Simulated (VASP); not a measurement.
# ZrB2 (P6/mmm) in VASP: notebook, part 2 of 2

VASP 6.6.1.

**4. Single point, PBE**

This run uses another cell than the first one, of 10.35 Å³/atom.

INCAR

```
PREC = Accurate
ENCUT = 500
EDIFF = 1E-6
ISMEAR = 1
SIGMA = 0.1
LREAL = F
LASPH = T
NELM = 120
ALGO = Normal
ISIF = 2
LWAVE = F
LCHARG = T
GGA = PE
LELF = T
LVHAR = T
NBANDS = 16
GGA_COMPAT = F
```

KPOINTS

```
regular mesh
0
Gamma
  13 13 10
```

POSCAR

```
ZrB2
1.0
    3.1700000000      0.0000000000      0.0000000000
   -1.5850000000      2.7453010000      0.0000000000
    0.0000000000      0.0000000000      3.5683300000
Zr B
1 2
Direct
    0.0000000000      0.0000000000      0.0000000000
    0.3333333333      0.6666666667      0.5000000000
    0.6666666667      0.3333333333      0.5000000000
```

Potentials or basis: VASP PAW PBE potentials, release 64 (Zr_sv, B).

Started as:

```console
cat potpaw_PBE.64/Zr_sv/POTCAR potpaw_PBE.64/B/POTCAR > POTCAR
mpirun -np 1 vasp_std > vasp.out
```

OUTCAR:

```text
PREC = Accurate
   ENCUT = 500
   EDIFF = 1E-6
   ISMEAR = 1
   LREAL = F
   LASPH = T
   NELM = 120
   ISIF = 2
   GGA = PE

 ion  position               nearest neighbor table
   1  0.000  0.000  0.000-   2 2.56   3 2.56   2 2.56   3 2.56   3 2.56   3 2.56   2 2.56   2 2.56
                             3 2.56   3 2.56   2 2.56   2 2.56
   2  0.333  0.667  0.500-   3 1.83   3 1.83   3 1.83   1 2.56   1 2.56   1 2.56   1 2.56   1 2.56
                             1 2.56
   3  0.667  0.333  0.500-   2 1.83   2 1.83   2 1.83   1 2.56   1 2.56   1 2.56   1 2.56   1 2.56
                             1 2.56

  LATTYP: Found a hexagonal cell.
 ALAT       =     3.1700000000
 C/A-ratio  =     1.1256561514

  Lattice vectors:

 A1 = (   3.1700000000,   0.0000000000,   0.0000000000)
 A2 = (  -1.5850000000,   2.7453010000,   0.0000000000)
 A3 = (   0.0000000000,   0.0000000000,   3.5683300000)

Analysis of symmetry for initial positions (statically):
=====================================================================
 Subroutine PRICEL returns:
 Original cell was already a primitive cell.

 Routine SETGRP: Setting up the symmetry group for a
 hexagonal supercell.

 Subroutine GETGRP returns: Found 24 space group operations
 (whereof 24 operations were pure point group operations)
 out of a pool of 24 trial point group operations.

The static configuration has the point symmetry D_6h.

Analysis of symmetry for dynamics (positions and initial velocities):
=====================================================================
 Subroutine PRICEL returns:
 Original cell was already a primitive cell.

 Routine SETGRP: Setting up the symmetry group for a
 hexagonal supercell.

 Subroutine GETGRP returns: Found 24 space group operations
 (whereof 24 operations were pure point group operations)
 out of a pool of 24 trial point group operations.

The dynamic configuration has the point symmetry D_6h.

 Subroutine INISYM returns: Found 24 space group operations
 (whereof 24 operations are pure point group operations),
 and found     1 'primitive' translations

----------------------------------------------------------------------------------------

                                     Primitive cell

  volume of cell :      31.0538

  direct lattice vectors                    reciprocal lattice vectors
     3.170000000  0.000000000  0.000000000     0.315457413  0.182129391  0.000000000
    -1.585000000  2.745301000  0.000000000     0.000000000  0.364258783  0.000000000
     0.000000000  0.000000000  3.568330000     0.000000000  0.000000000  0.280243139

  length of vectors
     3.170000000  3.170000407  3.568330000     0.364258829  0.364258783  0.280243139

  position of ions in fractional coordinates (direct lattice)
     0.000000000  0.000000000  0.000000000
     0.333333333  0.666666667  0.500000000
     0.666666667  0.333333333  0.500000000

  ion indices of the primitive-cell ions
   primitive index   ion index
                 1           1
                 2           2
                 3           3

----------------------------------------------------------------------------------------

 KPOINTS: regular mesh

Automatic generation of k-mesh.
 Grid dimensions read from file:
 generate k-points for:   13   13   10

 Generating k-lattice:

  Cartesian coordinates                     Fractional coordinates (reciprocal lattice)
     0.024265955  0.014009953  0.000000000     0.076923077 -0.000000000  0.000000000
     0.000000000  0.028019906  0.000000000     0.000000000  0.076923077  0.000000000
     0.000000000  0.000000000  0.028024314     0.000000000  0.000000000  0.100000000

  Length of vectors
     0.028019910  0.028019906  0.028024314

  Shift w.r.t. Gamma in fractional coordinates (k-lattice)
     0.000000000  0.000000000  0.000000000

 Subroutine IBZKPT returns following result:
 ===========================================

 Found    126 irreducible k-points:

 Following reciprocal coordinates:
            Coordinates               Weight
  0.000000  0.000000  0.000000      1.000000
  0.076923 -0.000000  0.000000      6.000000
  0.153846 -0.000000  0.000000      6.000000
  0.230769 -0.000000  0.000000      6.000000
  0.307692 -0.000000  0.000000      6.000000
  0.384615 -0.000000  0.000000      6.000000
[... 16 lines left out ...]
  0.076923 -0.000000  0.100000     12.000000
  0.153846 -0.000000  0.100000     12.000000
 [... further k-points ...]
   k-points           NKPTS =    126   k-points in BZ     NKDIM =    126   number of bands    NBANDS=     16
   number of dos      NEDOS =    301   number of ions     NIONS =      3
   total plane-waves  NPLWV =  16128
   dimension x,y,z NGX =    24 NGY =   24 NGZ =   28
   dimension x,y,z NGXF=    48 NGYF=   48 NGZF=   56
   ions per type =               1   2
   NGX,Y,Z   is equivalent  to a cutoff of  12.59, 12.59, 13.04 a.u.
   NGXF,Y,Z  is equivalent  to a cutoff of  25.17, 25.17, 26.09 a.u.
 SYSTEM =  unknown system
   PREC   = accura    normal or accurate (medium, high low for compatibility)
   ISTART =      0    job   : 0-new  1-cont  2-samecut
   ICHARG =      2    charge: 1-file 2-atom 10-const
   ISPIN  =      1    spin polarized calculation?
   LNONCOLLINEAR =      F non collinear calculations
   LSORBIT =      F    spin-orbit coupling
   LASPH  =      T    aspherical Exc in radial PAW
   ENCUT  =  500.0 eV  36.75 Ry    6.06 a.u.   5.78  5.78  6.51*2*pi/ulx,y,z
   NELM   =    120;   NELMIN=  2; NELMDL= -5     # of ELM steps
   EDIFF  = 0.1E-05   stopping-criterion for ELM
   LREAL  =      F    real-space projection
[... 7 lines left out ...]
   TEBEG  =    0.0;   TEEND  =   0.0 temperature during run
   PSTRESS=    0.0 pullay stress
   NELECT =      18.0000    total number of electrons
   NUPDOWN=      -1.0000    fix difference up-down
   EMIN   =  10.00;   EMAX   =-10.00  energy-range for DOS
   EFERMI =   0.00;   METHOD = LEGACY
   ISMEAR =     1;   SIGMA  =   0.10  broadening in eV -4-tet -1-fermi 0-gaus
   EFERMI_NEDOS =   21; number of points for ismear=-14 and -15
   IALGO  =     38    algorithm
   IMIX   =      4    mixing-type and parameters
     AMIX     =   0.40;   BMIX     =  1.00
     AMIX_MAG =   1.60;   BMIX_MAG =  1.00
  volume/ion in A,a.u.               =      10.35        69.85
  Fermi-wavevector in a.u.,A,eV,Ry     =   1.364984  2.579446 25.350124  1.863182
  Thomas-Fermi vector in A             =   2.491252
   LORBIT       =      0    0 simple, 1 ext, 2 COOP (PROOUT), +10 PAW based schemes
   GGA     = PE    functional components
   LHFCALC =     F    Hartree Fock is set to
   AEXX    =    0.0000 exact exchange contribution
   IVDW    =     0    specifies the selected vdW correction
   LEPSILON=     F    determine dielectric tensor
   LRPA    =     F    only Hartree local field effects (RPA)
 non-spin polarized calculation
 Methfessel and Paxton  Order N= 1 SIGMA  =   0.10
  energy-cutoff  :      500.00
  volume of cell :       31.05
 maximum number of plane-waves:       806
 NGX is ok and might be reduce to    24

 number of electron      18.0000000 magnetization

 Free energy of the ion-electron system (eV)
  ---------------------------------------------------
  ext. energy  EPLUGINS =         0.00000000
  ---------------------------------------------------
  free energy    TOTEN  =       -24.97671825 eV

  energy without entropy =      -24.97643686  energy(sigma->0) =      -24.97662445

 E-fermi :  10.5133     XC(G=0): -12.3949

 val. band max:       10.5120968106   @ k =   0.0769   0.0769   0.3000
 cond. band min:      10.5212621259   @ k =   0.0769  -0.0000   0.3000
 fundamental gap:      0.0091653153
 Fermi energy:        10.5132800521

 k-point     1 :       0.0000    0.0000    0.0000
  band No.  band energies     occupation
      1     -38.2669      2.00000
      2     -16.4520      2.00000
      3     -15.8948      2.00000
      4     -15.8948      2.00000
      5      -2.2796      2.00000
      6       7.8231      2.00000
[... 8 lines left out ...]
     15      15.5925      0.00000
     16      15.5925      0.00000
[... 419 lines left out ...]
 k-point    24 :       0.1538   -0.0000    0.1000
  band No.  band energies     occupation
      1     -38.2406      2.00000
      2     -16.4469      2.00000
      3     -16.1038      2.00000
      4     -15.9389      2.00000
      5      -1.6943      2.00000
      6       6.6301      2.00000
[... 8 lines left out ...]
     15      17.0350      0.00000
     16      17.7725      0.00000

 [... further k-points ...]

------------------------ aborting loop because EDIFF is reached ----------------------------------------

  FORCE on cell =-STRESS in cart. coord.  units (eV):
  Direction    XX          YY          ZZ          XY          YZ          ZX
  --------------------------------------------------------------------------------------
  -------------------------------------------------------------------------------------
  Total       -0.1124758     -0.1124758     -0.5247784      0.0000000      0.0000000      0.0000000
  in kB       -5.8030375     -5.8030395    -27.0752368      0.0000000      0.0000000      0.0000000
  external PRESSURE =     -12.8937713 kB  Pullay stress =       0.0000000 kB

 VOLUME and BASIS-vectors are now :
 -----------------------------------------------------------------------------
  energy-cutoff  :      500.00
  volume of cell :       31.05
      direct lattice vectors                 reciprocal lattice vectors
     3.170000000  0.000000000  0.000000000     0.315457413  0.182129391  0.000000000
    -1.585000000  2.745301000  0.000000000     0.000000000  0.364258783  0.000000000
     0.000000000  0.000000000  3.568330000     0.000000000  0.000000000  0.280243139

 POSITION                                       TOTAL-FORCE (eV/Angst)
 -----------------------------------------------------------------------------------
      0.00000      0.00000      0.00000         0.000000      0.000000      0.000000
     -0.00000      1.83020      1.78417         0.000000     -0.000000      0.000000
      1.58500      0.91510      1.78417        -0.000000      0.000000      0.000000
 -----------------------------------------------------------------------------------
    total drift:                               -0.000000      0.000000      0.000000

  FREE ENERGIE OF THE ION-ELECTRON SYSTEM (eV)
  ---------------------------------------------------
  free  energy   TOTEN  =       -24.9767182519 eV

  energy  without entropy=      -24.9764368605  energy(sigma->0) =      -24.97662445
```

It took 37 s on 1 thread of Intel Xeon 8481C, shared host; peak memory 0.18 GiB.

Results:

* Free energy: -24.9767 eV
* Pressure: -1.3 GPa
* Band gap on the k mesh: zero (bands 9 and 10 overlap by 0.90 eV)

Stress tensor (GPa, compression positive):
```
-0.58  0.00  0.00
 0.00 -0.58  0.00
 0.00  0.00 -2.71
```

**5. Overview**

| cell | gap on the mesh (eV) | pressure (GPa) |
| --- | --- | --- |
| a = 3.170, b = 3.170, c = 3.498 Å, angles 90.0, 90.0, 120.0°, 3 atoms | none | 3.3 |
| a = 3.170, b = 3.170, c = 3.509 Å, angles 90.0, 90.0, 120.0°, 3 atoms | none | 2.5 |
| a = 3.170, b = 3.170, c = 3.568 Å, angles 90.0, 90.0, 120.0°, 3 atoms | none | -1.3 |

Alike in all rows: task single point; level PBE; potentials or basis VASP PAW PBE potentials, release 64 (Zr_sv, B); no spin polarisation; k mesh 13 × 13 × 10; cutoff (eV) 500; smearing methfessel-paxton 0.1 eV.

Caveats: the cell stands under pressure (at least some runs).

Absolute energies hang on the potentials; compare differences alone.

The gap in the log of VASP goes by the Fermi energy; the results here count the filled bands.